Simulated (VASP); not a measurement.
# BAs (P1) in VASP: single point with PBE

Aim: the single point of BAs with PBE.

Everything below comes from runs of VASP 6.6.1. Logs are shortened: lines on timing, memory, paths and dates and some standing lists are left out, and cuts for length are marked.

## Step 1: The cell of the first run

The typed cell holds 16 atoms: a = 6.677 Å, b = 6.677 Å, c = 6.677 Å, α = 60.00°, β = 60.00°, γ = 60.00°.

## Step 2: Single point, PBE

Input file INCAR:

```
  ALGO = Normal
  EDIFF = 1E-6
  ENCUT = 520
  GGA = PE
  ISIF = 2
  ISMEAR = -1
  LASPH = T
  LCHARG = T
  LELF = T
  LREAL = Auto
  LVHAR = T
  LWAVE = F
  NBANDS = 46
  NELM = 100
  PREC = Accurate
  SIGMA = 0.02
```

Input file KPOINTS:

```
Automatic mesh
0
Gamma
  2 2 2
  0.5 0.5 0.5
```

Input file POSCAR:

```
BAs
1.0
    4.7213960000      0.0000000000      4.7213960000
    4.7213960000      4.7213960000      0.0000000000
    0.0000000000      4.7213960000      4.7213960000
B As
8 8
Direct
   -0.0057471350      0.0148442325     -0.0098327910
   -0.0001970815      0.4980616962     -0.0055537599
    0.4966326697      0.0018199067      0.0125910853
    0.5002872032      0.5030029254      0.0006523494
    0.0043471253     -0.0001208329      0.4890819368
    0.0033052724      0.5015295264      0.4836879813
    0.4962275988      0.0028936357      0.5143843050
    0.4984110632      0.4982403509      0.5134741928
    0.3737822458      0.3790425544      0.3798537551
    0.3786097375      0.8747873510      0.3856413442
    0.8761536842      0.3695340319      0.3743266822
    0.8686225430      0.8815477456      0.3634469551
    0.3733170232      0.3736332432      0.8795247211
    0.3670114729      0.8767306322      0.8927475052
    0.8768329325      0.3848943194      0.8584500220
    0.8756576445      0.8723274853      0.8733591717
```

Potentials or basis: VASP PAW PBE potentials, release 64 (B, As).

The run is started by

```bash
cat potpaw_PBE.64/B/POTCAR potpaw_PBE.64/As/POTCAR > POTCAR
mpirun -np 1 vasp_std > vasp.out
```

OUTCAR:

```text
EDIFF = 1E-6
   ENCUT = 520
   GGA = PE
   ISIF = 2
   ISMEAR = -1
   LASPH = T
   LREAL = Auto
   NELM = 100
   PREC = Accurate

 ion  position               nearest neighbor table
   1  0.994  0.015  0.990-  15 2.02  12 2.04  14 2.04  16 2.06
   2  1.000  0.498  0.994-  15 2.03  13 2.04  16 2.04  11 2.07
   3  0.497  0.002  0.013-  13 2.03  10 2.03  14 2.04  16 2.07
   4  0.500  0.503  0.001-  14 2.04  15 2.06  13 2.06   9 2.07
   5  0.004  1.000  0.489-  11 2.02  10 2.05  12 2.07  16 2.10
   6  0.003  0.502  0.484-  11 2.01   9 2.02  15 2.04  12 2.07
[... 8 lines left out ...]
  15  0.877  0.385  0.858-   1 2.02   2 2.03   6 2.04   4 2.06
  16  0.876  0.872  0.873-   2 2.04   1 2.06   3 2.07   5 2.10

  LATTYP: Found a face centered cubic cell.
 ALAT       =     9.4427920000

  Lattice vectors:

 A1 = (   4.7213960000,   0.0000000000,   4.7213960000)
 A2 = (   4.7213960000,   4.7213960000,   0.0000000000)
 A3 = (   0.0000000000,   4.7213960000,   4.7213960000)

Analysis of symmetry for initial positions (statically):
=====================================================================
 Subroutine PRICEL returns:
 Original cell was already a primitive cell.

 Routine SETGRP: Setting up the symmetry group for a
 face centered cubic supercell.

 Subroutine GETGRP returns: Found  1 space group operations
 (whereof  1 operations were pure point group operations)
 out of a pool of 48 trial point group operations.

The static configuration has the point symmetry C_1 .

Analysis of symmetry for dynamics (positions and initial velocities):
=====================================================================
 Subroutine PRICEL returns:
 Original cell was already a primitive cell.

 Routine SETGRP: Setting up the symmetry group for a
 face centered cubic supercell.

 Subroutine GETGRP returns: Found  1 space group operations
 (whereof  1 operations were pure point group operations)
 out of a pool of 48 trial point group operations.

The dynamic configuration has the point symmetry C_1 .

 Subroutine INISYM returns: Found  1 space group operations
 (whereof  1 operations are pure point group operations),
 and found     1 'primitive' translations

----------------------------------------------------------------------------------------

                                     Primitive cell

  volume of cell :     210.4948

  direct lattice vectors                    reciprocal lattice vectors
     4.721396000  0.000000000  4.721396000     0.105900882 -0.105900882  0.105900882
     4.721396000  4.721396000  0.000000000     0.105900882  0.105900882 -0.105900882
     0.000000000  4.721396000  4.721396000    -0.105900882  0.105900882  0.105900882

  length of vectors
     6.677062257  6.677062257  6.677062257     0.183425708  0.183425708  0.183425708

  position of ions in fractional coordinates (direct lattice)
     0.994252865  0.014844233  0.990167209
     0.999802919  0.498061696  0.994446240
     0.496632670  0.001819907  0.012591085
     0.500287203  0.503002925  0.000652349
     0.004347125  0.999879167  0.489081937
     0.003305272  0.501529526  0.483687981
[... 8 lines left out ...]
     0.876832933  0.384894319  0.858450022
     0.875657645  0.872327485  0.873359172

  ion indices of the primitive-cell ions
   primitive index   ion index
                 1           1
                 2           2
                 3           3
                 4           4
                 5           5
                 6           6
[... 8 lines left out ...]
                15          15
                16          16

----------------------------------------------------------------------------------------

 KPOINTS: Automatic mesh

Automatic generation of k-mesh.
 Grid dimensions read from file:
 generate k-points for:    2    2    2

 Generating k-lattice:

  Cartesian coordinates                     Fractional coordinates (reciprocal lattice)
     0.052950441 -0.052950441  0.052950441     0.500000000  0.000000000  0.000000000
     0.052950441  0.052950441 -0.052950441     0.000000000  0.500000000  0.000000000
    -0.052950441  0.052950441  0.052950441     0.000000000  0.000000000  0.500000000

  Length of vectors
     0.091712854  0.091712854  0.091712854

  Shift w.r.t. Gamma in fractional coordinates (k-lattice)
     0.500000000  0.500000000  0.500000000

 Subroutine IBZKPT returns following result:
 ===========================================

 Found     16 irreducible k-points:

 Following reciprocal coordinates:
            Coordinates               Weight
  0.250000  0.250000  0.250000      2.000000
  0.250000  0.000000  0.000000      2.000000
  0.000000  0.000000 -0.250000      2.000000
  0.000000  0.250000  0.000000      2.000000
 -0.250000  0.250000  0.250000      2.000000
  0.250000 -0.250000  0.250000      2.000000
[... 8 lines left out ...]
  0.000000  0.250000  0.500000      2.000000
  0.500000  0.250000  0.000000      2.000000
   k-points           NKPTS =     16   k-points in BZ     NKDIM =     16   number of bands    NBANDS=     46
   number of dos      NEDOS =    301   number of ions     NIONS =     16
   total plane-waves  NPLWV = 125000
   dimension x,y,z NGX =    50 NGY =   50 NGZ =   50
   dimension x,y,z NGXF=   100 NGYF=  100 NGZF=  100
   ions per type =               8   8
   NGX,Y,Z   is equivalent  to a cutoff of  12.45, 12.45, 12.45 a.u.
   NGXF,Y,Z  is equivalent  to a cutoff of  24.90, 24.90, 24.90 a.u.
 SYSTEM =  unknown system
   PREC   = accura    normal or accurate (medium, high low for compatibility)
   ISTART =      0    job   : 0-new  1-cont  2-samecut
   ICHARG =      2    charge: 1-file 2-atom 10-const
   ISPIN  =      1    spin polarized calculation?
   LNONCOLLINEAR =      F non collinear calculations
   LSORBIT =      F    spin-orbit coupling
   LASPH  =      T    aspherical Exc in radial PAW
   ENCUT  =  520.0 eV  38.22 Ry    6.18 a.u.  12.41 12.41 12.41*2*pi/ulx,y,z
   NELM   =    100;   NELMIN=  2; NELMDL= -5     # of ELM steps
   EDIFF  = 0.1E-05   stopping-criterion for ELM
   LREAL  =      T    real-space projection
   EDIFFG = 0.1E-04   stopping-criterion for IOM
   NSW    =      0    number of steps for IOM
[... 5 lines left out ...]
   TEBEG  =    0.0;   TEEND  =   0.0 temperature during run
   PSTRESS=    0.0 pullay stress
   NELECT =      64.0000    total number of electrons
   NUPDOWN=      -1.0000    fix difference up-down
   EMIN   =  10.00;   EMAX   =-10.00  energy-range for DOS
   EFERMI =   0.00;   METHOD = LEGACY
   ISMEAR =    -1;   SIGMA  =   0.02  broadening in eV -4-tet -1-fermi 0-gaus
   EFERMI_NEDOS =   21; number of points for ismear=-14 and -15
   IALGO  =     38    algorithm
   IMIX   =      4    mixing-type and parameters
     AMIX     =   0.40;   BMIX     =  1.00
     AMIX_MAG =   1.60;   BMIX_MAG =  1.00
  volume/ion in A,a.u.               =      13.16        88.78
  Fermi-wavevector in a.u.,A,eV,Ry     =   1.100832  2.080271 16.487964  1.211831
  Thomas-Fermi vector in A             =   2.237250
   LORBIT       =      0    0 simple, 1 ext, 2 COOP (PROOUT), +10 PAW based schemes
   GGA     = PE    functional components
[... 5 lines left out ...]
 non-spin polarized calculation
  energy-cutoff  :      520.00
  volume of cell :      210.49
 maximum number of plane-waves:      5687
 NGX is ok and might be reduce to    50
   NGX = 25   NGY = 25   NGZ = 25

 number of electron      64.0000000 magnetization

 Free energy of the ion-electron system (eV)
  ---------------------------------------------------
  ext. energy  EPLUGINS =         0.00000000
  ---------------------------------------------------
  free energy    TOTEN  =       -90.73115878 eV

  energy without entropy =      -90.73115878  energy(sigma->0) =      -90.73115878

 E-fermi :   6.6130     XC(G=0): -10.7404

 val. band max:        6.1060753423   @ k =   0.2500   0.2500   0.2500
 cond. band min:       8.0313139168   @ k =   0.0000   0.0000  -0.2500
 fundamental gap:      1.9252385745
 Fermi energy:         6.6129737248

 k-point     1 :       0.2500    0.2500    0.2500
  band No.  band energies     occupation
      1      -8.9470      2.00000
      2      -7.0254      2.00000
      3      -6.1790      2.00000
      4      -6.1101      2.00000
      5      -6.0601      2.00000
      6      -5.3165      2.00000
[... 36 lines left out ...]
     43      10.0461      0.00000
     44      10.4286      0.00000

 k-point     2 :       0.2500    0.0000    0.0000
  band No.  band energies     occupation
      1      -8.9470      2.00000
      2      -7.0233      2.00000
      3      -6.1869      2.00000
      4      -6.1054      2.00000
      5      -6.0648      2.00000
      6      -5.3298      2.00000
[... 36 lines left out ...]
     43      10.0390      0.00000
     44      10.4253      0.00000

 k-point     3 :       0.0000    0.0000   -0.2500
  band No.  band energies     occupation
      1      -8.9472      2.00000
      2      -7.0267      2.00000
      3      -6.1629      2.00000
      4      -6.1412      2.00000
      5      -6.0427      2.00000
      6      -5.2646      2.00000
[... 36 lines left out ...]
     43      10.0585      0.00000
     44      10.4310      0.00000

 k-point     4 :       0.0000    0.2500    0.0000
  band No.  band energies     occupation
      1      -8.9472      2.00000
      2      -7.0204      2.00000
      3      -6.1682      2.00000
      4      -6.1367      2.00000
      5      -6.0516      2.00000
      6      -5.2857      2.00000
[... 506 lines left out ...]
     43      11.5890      0.00000
     44      11.6784      0.00000

 k-point    15 :       0.0000    0.2500    0.5000
  band No.  band energies     occupation
      1      -8.2555      2.00000
      2      -7.6013      2.00000
      3      -6.9167      2.00000
      4      -6.4151      2.00000
      5      -6.3453      2.00000
      6      -5.5531      2.00000
[... 36 lines left out ...]
     43      11.5860      0.00000
     44      11.7001      0.00000

 k-point    16 :       0.5000    0.2500    0.0000
  band No.  band energies     occupation
      1      -8.2541      2.00000
      2      -7.5988      2.00000
      3      -6.9171      2.00000
      4      -6.4402      2.00000
      5      -6.3352      2.00000
      6      -5.5487      2.00000
[... 36 lines left out ...]
     43      11.6316      0.00000
     44      11.6584      0.00000
 [bands above 44 left out]

------------------------ aborting loop because EDIFF is reached ----------------------------------------

  FORCE on cell =-STRESS in cart. coord.  units (eV):
  Direction    XX          YY          ZZ          XY          YZ          ZX
  --------------------------------------------------------------------------------------
  -------------------------------------------------------------------------------------
  Total       11.8965026     11.6104614     11.6271961      0.3176055     -0.3755521     -0.0921863
  in kB       90.5500322     88.3728341     88.5002097      2.4174491     -2.8585085     -0.7016741
  external PRESSURE =      89.1410253 kB  Pullay stress =       0.0000000 kB

 VOLUME and BASIS-vectors are now :
 -----------------------------------------------------------------------------
  energy-cutoff  :      520.00
  volume of cell :      210.49
      direct lattice vectors                 reciprocal lattice vectors
     4.721396000  0.000000000  4.721396000     0.105900882 -0.105900882  0.105900882
     4.721396000  4.721396000  0.000000000     0.105900882  0.105900882 -0.105900882
     0.000000000  4.721396000  4.721396000    -0.105900882  0.105900882  0.105900882

 POSITION                                       TOTAL-FORCE (eV/Angst)
 -----------------------------------------------------------------------------------
      4.76435      4.74506      9.36923        -0.534877     -0.396024      0.192822
      7.07201      7.04672      9.41564         0.015843      0.412306      0.192141
      2.35339      0.06804      2.40425         0.098146     -0.527250      0.195327
      4.73693      2.37796      2.36513        -0.203586      0.091300      0.120336
      4.74135      7.02998      2.32967        -0.710077      0.189942      0.442941
      2.38352      4.65160      2.29929         0.233816      0.706675      0.056555
[... 8 lines left out ...]
      5.95711      5.87032      8.19296        -0.312213      0.353366     -0.077813
      8.25293      8.24208      8.25780         0.399530      0.062333     -0.491235
 -----------------------------------------------------------------------------------
    total drift:                               -0.008978      0.001245     -0.010952

  FREE ENERGIE OF THE ION-ELECTRON SYSTEM (eV)
  ---------------------------------------------------
  free  energy   TOTEN  =       -90.7311587781 eV

  energy  without entropy=      -90.7311587781  energy(sigma->0) =      -90.73115878
```

Run time: 8.1 min. Hardware: 1 thread of Intel Xeon 8259CL, shared host; peak memory 0.39 GiB.

Results:

```yaml
Free_energy: -90.7312 eV
Pressure: 8.9 GPa
Largest_force: 0.909 eV/Å
Band_gap_on_the_k_mesh: 1.93 eV
```

Forces on the atoms (eV/Å):
```
B   -0.535 -0.396  0.193
B    0.016  0.412  0.192
B    0.098 -0.527  0.195
B   -0.204  0.091  0.120
B   -0.710  0.190  0.443
B    0.234  0.707  0.057
B   -0.043 -0.009 -0.168
B    0.430 -0.603 -0.528
As   0.223 -0.450  0.077
As  -0.298  0.031 -0.246
As   0.081 -0.161 -0.632
As   0.182  0.287  0.785
As   0.000  0.534  0.403
As   0.439 -0.521 -0.321
As  -0.312  0.353 -0.078
As   0.400  0.062 -0.491
```

Stress tensor (GPa, compression positive):
```
 9.06  0.24 -0.07
 0.24  8.84 -0.29
-0.07 -0.29  8.85
```

Levels at points of the mesh, in eV from the valence-band top:
| k point | band 29 | band 30 | band 31 | band 32 | band 33 | band 34 | band 35 | band 36 |
| --- | --- | --- | --- | --- | --- | --- | --- | --- |
| (0.25, 0.25, 0.25) | -1.32 | -1.23 | -0.09 | 0.00 | 1.95 | 1.98 | 2.04 | 3.30 |

Caveat: the k points lie up to 0.58 Å⁻¹ apart; the atoms stand as in a frame of molecular dynamics; a shifted mesh leaves out Γ, where band edges can lie. A k mesh can miss the band edges.
